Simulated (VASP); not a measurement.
# CmSi (Fm-3m) in VASP: notebook

Runs on CmSi. Level: PBEsol. Tasks: single point.

Everything below comes from runs of VASP 6.6.1. Logs are shortened: lines on timing, memory, paths and dates and some standing lists are left out, and cuts for length are marked.

**1. The cell of the first run**

It takes space group Fm-3m (No. 225, cubic). Conventional cell: a = 6.044 Å, b = 6.044 Å, c = 6.044 Å, α = 90.00°, β = 90.00°, γ = 90.00°. Within 4.0 Å of Cm (site symmetry m-3m) lie 6 Si at 3.02 Å. Si (site symmetry m-3m) has 6 Cm at 3.02 Å within 4.0 Å.

**2. Single point, PBEsol, collinear spin**

File INCAR:

```
SYSTEM = CmSi
  PREC = Accurate
  ENCUT = 520
  EDIFF = 1E-6
  ISMEAR = 0
  SIGMA = 0.05
  LREAL = .FALSE.
  LASPH = .TRUE.
  NELM = 150
  ALGO = Normal
  ISIF = 2
  LWAVE = .FALSE.
  LCHARG = .FALSE.
  ISPIN = 2
  MAGMOM = 7 0
  LORBIT = 11
  LMAXMIX = 6
  GGA = PS
  NBANDS = 22
```

File KPOINTS:

```
Automatic mesh
0
G
  6 6 6
  0 0 0
```

File POSCAR:

```
CmSi
1.0
    0.0000000000      3.0219428167      3.0219428167
    3.0219428167      0.0000000000      3.0219428167
    3.0219428167      3.0219428167      0.0000000000
Cm Si
1 1
Direct
    0.5000000000      0.5000000000      0.5000000000
    0.0000000000      0.0000000000      0.0000000000
```

Potentials or basis: VASP PAW PBE potentials, release 64 (Cm, Si).

Run with:

```sh
> cat potpaw_PBE.64/Cm/POTCAR potpaw_PBE.64/Si/POTCAR > POTCAR
> mpirun -np 1 vasp_std > vasp.out
```

OUTCAR:

```text
SYSTEM = CmSi
   PREC = Accurate
   ENCUT = 520
   EDIFF = 1E-6
   ISMEAR = 0
   LREAL = .FALSE.
   LASPH = .TRUE.
   NELM = 150
   ISIF = 2
   ISPIN = 2
   LORBIT = 11
   GGA = PS

 ion  position               nearest neighbor table
   1  0.500  0.500  0.500-   2 3.02   2 3.02   2 3.02   2 3.02   2 3.02   2 3.02
   2  0.000  0.000  0.000-   1 3.02   1 3.02   1 3.02   1 3.02   1 3.02   1 3.02

  LATTYP: Found a face centered cubic cell.
 ALAT       =     6.0438856334

  Lattice vectors:

 A1 = (   0.0000000000,   3.0219428167,   3.0219428167)
 A2 = (   3.0219428167,   0.0000000000,   3.0219428167)
 A3 = (   3.0219428167,   3.0219428167,   0.0000000000)

Analysis of symmetry for initial positions (statically):
=====================================================================
 Subroutine PRICEL returns:
 Original cell was already a primitive cell.

 Routine SETGRP: Setting up the symmetry group for a
 face centered cubic supercell.

 Subroutine GETGRP returns: Found 48 space group operations
 (whereof 48 operations were pure point group operations)
 out of a pool of 48 trial point group operations.

The static configuration has the point symmetry O_h .

Analysis of symmetry for dynamics (positions and initial velocities):
=====================================================================
 Subroutine PRICEL returns:
 Original cell was already a primitive cell.

 Routine SETGRP: Setting up the symmetry group for a
 face centered cubic supercell.

 Subroutine GETGRP returns: Found 48 space group operations
 (whereof 48 operations were pure point group operations)
 out of a pool of 48 trial point group operations.

The dynamic configuration has the point symmetry O_h .

Analysis of structural, dynamic, and magnetic symmetry:
=====================================================================
 Subroutine PRICEL returns:
 Original cell was already a primitive cell.

 Routine SETGRP: Setting up the symmetry group for a
 face centered cubic supercell.

 Subroutine GETGRP returns: Found 48 space group operations
 (whereof 48 operations were pure point group operations)
 out of a pool of 48 trial point group operations.

The overall configuration has the point symmetry O_h .

 Subroutine INISYM returns: Found 48 space group operations
 (whereof 48 operations are pure point group operations),
 and found     1 'primitive' translations

----------------------------------------------------------------------------------------

                                     Primitive cell

  volume of cell :      55.1936

  direct lattice vectors                    reciprocal lattice vectors
     0.000000000  3.021942817  3.021942817    -0.165456473  0.165456473  0.165456473
     3.021942817  0.000000000  3.021942817     0.165456473 -0.165456473  0.165456473
     3.021942817  3.021942817  0.000000000     0.165456473  0.165456473 -0.165456473

  length of vectors
     4.273672516  4.273672516  4.273672516     0.286579018  0.286579018  0.286579018

  position of ions in fractional coordinates (direct lattice)
     0.500000000  0.500000000  0.500000000
     0.000000000  0.000000000  0.000000000

  ion indices of the primitive-cell ions
   primitive index   ion index
                 1           1
                 2           2

----------------------------------------------------------------------------------------

 KPOINTS: Automatic mesh

Automatic generation of k-mesh.
 Grid dimensions read from file:
 generate k-points for:    6    6    6

 Generating k-lattice:

  Cartesian coordinates                     Fractional coordinates (reciprocal lattice)
    -0.027576079  0.027576079  0.027576079     0.166666667  0.000000000  0.000000000
     0.027576079 -0.027576079  0.027576079     0.000000000  0.166666667  0.000000000
     0.027576079  0.027576079 -0.027576079     0.000000000  0.000000000  0.166666667

  Length of vectors
     0.047763170  0.047763170  0.047763170

  Shift w.r.t. Gamma in fractional coordinates (k-lattice)
     0.000000000  0.000000000  0.000000000

 Subroutine IBZKPT returns following result:
 ===========================================

 Found     16 irreducible k-points:

 Following reciprocal coordinates:
            Coordinates               Weight
  0.000000  0.000000  0.000000      1.000000
  0.166667  0.000000  0.000000      8.000000
  0.333333  0.000000  0.000000      8.000000
  0.500000  0.000000  0.000000      4.000000
  0.166667  0.166667  0.000000      6.000000
  0.333333  0.166667  0.000000     24.000000
[... 8 lines left out ...]
 -0.333333  0.333333  0.166667     24.000000
 -0.333333  0.500000  0.166667     12.000000
   k-points           NKPTS =     16   k-points in BZ     NKDIM =     16   number of bands    NBANDS=     22
   number of dos      NEDOS =    301   number of ions     NIONS =      2
   total plane-waves  NPLWV =  32768
   dimension x,y,z NGX =    32 NGY =   32 NGZ =   32
   dimension x,y,z NGXF=    64 NGYF=   64 NGZF=   64
   ions per type =               1   1
   NGX,Y,Z   is equivalent  to a cutoff of  12.45, 12.45, 12.45 a.u.
   NGXF,Y,Z  is equivalent  to a cutoff of  24.90, 24.90, 24.90 a.u.
 SYSTEM =  CmSi
   PREC   = accura    normal or accurate (medium, high low for compatibility)
   ISTART =      0    job   : 0-new  1-cont  2-samecut
   ICHARG =      2    charge: 1-file 2-atom 10-const
   ISPIN  =      2    spin polarized calculation?
   LNONCOLLINEAR =      F non collinear calculations
   LSORBIT =      F    spin-orbit coupling
   LASPH  =      T    aspherical Exc in radial PAW
   ENCUT  =  520.0 eV  38.22 Ry    6.18 a.u.   7.95  7.95  7.95*2*pi/ulx,y,z
   NELM   =    150;   NELMIN=  2; NELMDL= -5     # of ELM steps
   EDIFF  = 0.1E-05   stopping-criterion for ELM
   LREAL  =      F    real-space projection
   EDIFFG = 0.1E-04   stopping-criterion for IOM
   NSW    =      0    number of steps for IOM
   IBRION =     -1    ionic relax: 0-MD 1-quasi-New 2-CG
   NFREE  =      0    steps in history (QN), initial steepest desc. (CG)
   ISIF   =      2    stress and relaxation
   ISYM   =      2    0-nonsym 1-usesym 2-fastsym
   POTIM  = 0.5000    time-step for ionic-motion
   TEBEG  =    0.0;   TEEND  =   0.0 temperature during run
   PSTRESS=    0.0 pullay stress
   NELECT =      22.0000    total number of electrons
   NUPDOWN=      -1.0000    fix difference up-down
   EMIN   =  10.00;   EMAX   =-10.00  energy-range for DOS
[... 5 lines left out ...]
     AMIX     =   0.40;   BMIX     =  1.00
     AMIX_MAG =   1.60;   BMIX_MAG =  1.00
  volume/ion in A,a.u.               =      27.60       186.23
  Fermi-wavevector in a.u.,A,eV,Ry     =   1.204813  2.276766 19.749854  1.451573
  Thomas-Fermi vector in A             =   2.340527
   LORBIT       =     11    0 simple, 1 ext, 2 COOP (PROOUT), +10 PAW based schemes
   GGA     = PS    functional components
   LHFCALC =     F    Hartree Fock is set to
   AEXX    =    0.0000 exact exchange contribution
   IVDW    =     0    specifies the selected vdW correction
   LEPSILON=     F    determine dielectric tensor
   LRPA    =     F    only Hartree local field effects (RPA)
 spin polarized calculation
 Gauss-broadening in eV      SIGMA  =   0.05
  energy-cutoff  :      520.00
  volume of cell :       55.19
 maximum number of plane-waves:      1524
   NGX = 15   NGY = 15   NGZ = 15

 number of electron      22.0000000 magnetization       7.0077660

 Free energy of the ion-electron system (eV)
  ---------------------------------------------------
  ext. energy  EPLUGINS =         0.00000000
  ---------------------------------------------------
  free energy    TOTEN  =       -24.27966985 eV

  energy without entropy =      -24.27874348  energy(sigma->0) =      -24.27920666

 E-fermi :   6.2320     XC(G=0): -10.1648

 val. band max:        6.2259465270   @ k =  -0.1667   0.1667   0.0000
 cond. band min:       6.3038783570   @ k =  -0.1667   0.1667   0.0000
 fundamental gap:      0.0779318300
 Fermi energy:         6.2320017894

 spin component 1

 k-point     1 :       0.0000    0.0000    0.0000
  band No.  band energies     occupation
      1     -45.2255      1.00000
      2     -14.8810      1.00000
      3     -14.8810      1.00000
      4     -14.8810      1.00000
      5      -1.7239      1.00000
      6       3.8167      1.00000
[... 14 lines left out ...]
     21      11.0932      0.00000
     22      14.5181      0.00000

 k-point     2 :       0.1667    0.0000    0.0000
  band No.  band energies     occupation
      1     -45.2246      1.00000
      2     -14.9389      1.00000
      3     -14.8875      1.00000
      4     -14.8875      1.00000
      5      -1.3149      1.00000
      6       3.7523      1.00000
[... 14 lines left out ...]
     21      12.7482      0.00000
     22      15.4593      0.00000

 k-point     3 :       0.3333    0.0000    0.0000
  band No.  band energies     occupation
      1     -45.2228      1.00000
      2     -15.0510      1.00000
      3     -14.9005      1.00000
      4     -14.9005      1.00000
      5      -0.2634      1.00000
      6       3.4294      1.00000
[... 14 lines left out ...]
     21      13.3570      0.00000
     22      15.9482      0.00000
[... 276 lines left out ...]
 k-point    15 :      -0.3333    0.3333    0.1667
  band No.  band energies     occupation
      1     -45.2210      1.00000
      2     -15.0494      1.00000
      3     -14.9899      1.00000
      4     -14.9401      1.00000
      5       0.2808      1.00000
      6       3.6544      1.00000
[... 14 lines left out ...]
     21      14.4396      0.00000
     22      16.2659      0.00000

 k-point    16 :      -0.3333    0.5000    0.1667
  band No.  band energies     occupation
      1     -45.2207      1.00000
      2     -15.0458      1.00000
      3     -14.9882      1.00000
      4     -14.9633      1.00000
      5       0.0646      1.00000
      6       3.8240      1.00000
[... 14 lines left out ...]
     21      14.2532      0.00000
     22      16.2681      0.00000
 Fermi energy:         6.2320017894

 spin component 2

 k-point     1 :       0.0000    0.0000    0.0000
  band No.  band energies     occupation
      1     -41.5660      1.00000
      2     -12.2015      1.00000
      3     -12.2015      1.00000
      4     -12.2015      1.00000
      5      -1.5502      1.00000
      6       6.7674      0.00000
[... 14 lines left out ...]
     21      11.4732      0.00000
     22      15.1070      0.00000

 k-point     2 :       0.1667    0.0000    0.0000
  band No.  band energies     occupation
      1     -41.5647      1.00000
      2     -12.2858      1.00000
      3     -12.2099      1.00000
      4     -12.2099      1.00000
      5      -1.1269      1.00000
      6       5.9579      1.00000
[... 14 lines left out ...]
     21      13.0834      0.00000
     22      16.1292      0.00000

 k-point     3 :       0.3333    0.0000    0.0000
  band No.  band energies     occupation
      1     -41.5622      1.00000
      2     -12.4461      1.00000
      3     -12.2266      1.00000
      4     -12.2266      1.00000
      5      -0.0601      1.00000
      6       4.2200      1.00000
[... 14 lines left out ...]
     21      14.1127      0.00000
     22      16.4954      0.00000
[... 276 lines left out ...]
 k-point    15 :      -0.3333    0.3333    0.1667
  band No.  band energies     occupation
      1     -41.5597      1.00000
      2     -12.4389      1.00000
      3     -12.3516      1.00000
      4     -12.2824      1.00000
      5       0.4085      1.00000
      6       4.3564      1.00000
[... 14 lines left out ...]
     21      15.1654      0.00000
     22      17.0429      0.00000

 k-point    16 :      -0.3333    0.5000    0.1667
  band No.  band energies     occupation
      1     -41.5593      1.00000
      2     -12.4295      1.00000
      3     -12.3492      1.00000
      4     -12.3168      1.00000
      5       0.1686      1.00000
      6       5.4595      1.00000
[... 14 lines left out ...]
     21      15.1414      0.00000
     22      16.8908      0.00000

------------------------ aborting loop because EDIFF is reached ----------------------------------------

  FORCE on cell =-STRESS in cart. coord.  units (eV):
  Direction    XX          YY          ZZ          XY          YZ          ZX
  --------------------------------------------------------------------------------------
  -------------------------------------------------------------------------------------
  Total       -2.5622739     -2.5622739     -2.5622739     -0.0000000      0.0000000      0.0000000
  in kB      -74.3785002    -74.3785002    -74.3785002     -0.0000000      0.0000000      0.0000000
  external PRESSURE =     -74.3785002 kB  Pullay stress =       0.0000000 kB

 VOLUME and BASIS-vectors are now :
 -----------------------------------------------------------------------------
  energy-cutoff  :      520.00
  volume of cell :       55.19
      direct lattice vectors                 reciprocal lattice vectors
     0.000000000  3.021942817  3.021942817    -0.165456473  0.165456473  0.165456473
     3.021942817  0.000000000  3.021942817     0.165456473 -0.165456473  0.165456473
     3.021942817  3.021942817  0.000000000     0.165456473  0.165456473 -0.165456473

 POSITION                                       TOTAL-FORCE (eV/Angst)
 -----------------------------------------------------------------------------------
      3.02194      3.02194      3.02194         0.000000      0.000000     -0.000000
      0.00000      0.00000      0.00000        -0.000000     -0.000000      0.000000
 -----------------------------------------------------------------------------------
    total drift:                               -0.000000     -0.000000      0.000000

  FREE ENERGIE OF THE ION-ELECTRON SYSTEM (eV)
  ---------------------------------------------------
  free  energy   TOTEN  =       -24.2796698452 eV

  energy  without entropy=      -24.2787434821  energy(sigma->0) =      -24.27920666

 total charge

# of ion       s       p       d       f       tot
--------------------------------------------------
    1        2.170   6.194   0.741   6.920  16.025
    2        0.811   0.831   0.000   0.000   1.642
--------------------------------------------------
tot          2.980   7.025   0.741   6.920  17.666

 magnetization (x)

# of ion       s       p       d       f       tot
--------------------------------------------------
    1        0.019  -0.105   0.148   6.681   6.742
    2       -0.016  -0.036   0.000   0.000  -0.052
--------------------------------------------------
tot          0.003  -0.141   0.148   6.681   6.690
```

Wall time 37 s (1 thread of Intel Xeon 6975P-C (Granite Rapids), shared host); peak memory 0.23 GiB.

What came out:

```
Free energy                                           : -24.2797 eV
Pressure                                              : -7.4 GPa
Net moment                                            : 7.01 μB per cell
Site moments                                          : Cm +6.74; Si -0.05 μB
Valence electrons inside the program's atomic spheres : Cm 16.02; Si 1.64
```

Caveat: the magnetic or orbital state may not be the lowest; the cell stands under tension; the PAW data sets were made with another functional, which shifts forces and pressure a little; spin-orbit coupling is left out, which moves the levels of the heavy elements.

**3. Single point, PBEsol, collinear spin**

This run uses another cell than the first one, of 24.24 Å³/atom.

File INCAR:

```
ALGO = Normal
EDIFF = 1E-7
ENCUT = 520
GGA = PS
ISIF = 2
ISMEAR = 0
ISPIN = 2
LASPH = T
LCHARG = F
LMAXMIX = 6
LORBIT = 11
LREAL = F
LWAVE = F
MAGMOM = 7.32 0
NBANDS = 22
NELM = 150
PREC = Accurate
SIGMA = 0.05
```

File KPOINTS:

```
k-points
0
Gamma
  10 10 10
```

File POSCAR:

```
CmSi
1.0
    0.0000000000      2.8939237604      2.8939237604
    2.8939237604      0.0000000000      2.8939237604
    2.8939237604      2.8939237604      0.0000000000
Cm Si
1 1
Direct
    0.5000000000      0.5000000000      0.5000000000
    0.0000000000      0.0000000000      0.0000000000
```

Potentials or basis: VASP PAW PBE potentials, release 64 (Cm, Si).

Run with:

```sh
> cat potpaw_PBE.64/Cm/POTCAR potpaw_PBE.64/Si/POTCAR > POTCAR
> mpirun -np 1 vasp_std > vasp.out
```

Wall time 1.7 min (1 thread of Intel Xeon 6975P-C (Granite Rapids), shared host); peak memory 0.26 GiB.

It converged, with:

```yaml
Free_energy: -24.4355 eV
Pressure: -0.9 GPa
Net_moment: 6.84 μB per cell
Site_moments: Cm +6.66; Si -0.08 μB
Valence_electrons_inside_the_program's_atomic_spheres: Cm 16.17; Si 1.69
```

Levels at points of the mesh, in eV from the Fermi level:
Spin up:
```
           k point  band 11  band 12  band 13  band 14  band 15  band 16  band 17  band 18
(0.00, 0.00, 0.00)    -1.81    -1.81     1.46     1.46     1.46     2.40     2.40     3.29
(0.50, 0.00, 0.00)    -1.92    -1.80    -1.76    -1.06    -1.06     4.76     4.76     4.99
(0.50, 0.50, 0.00)    -1.93    -1.85    -0.81    -0.63     1.86     1.86     3.69     3.77
```
Spin down:
```tsv
k point	band 6	band 7	band 8	band 9	band 10	band 11
(0.00, 0.00, 0.00)	0.49	0.49	0.49	1.47	1.99	1.99
(0.50, 0.00, 0.00)	-3.46	-0.67	-0.67	1.35	1.54	1.54
(0.50, 0.50, 0.00)	-0.41	0.02	0.45	0.45	1.68	1.73
```

Caveat: the magnetic or orbital state may not be the lowest; the PAW data sets were made with another functional, which shifts forces and pressure a little; spin-orbit coupling is left out, which moves the levels of the heavy elements.

[end of part 1 of 2]
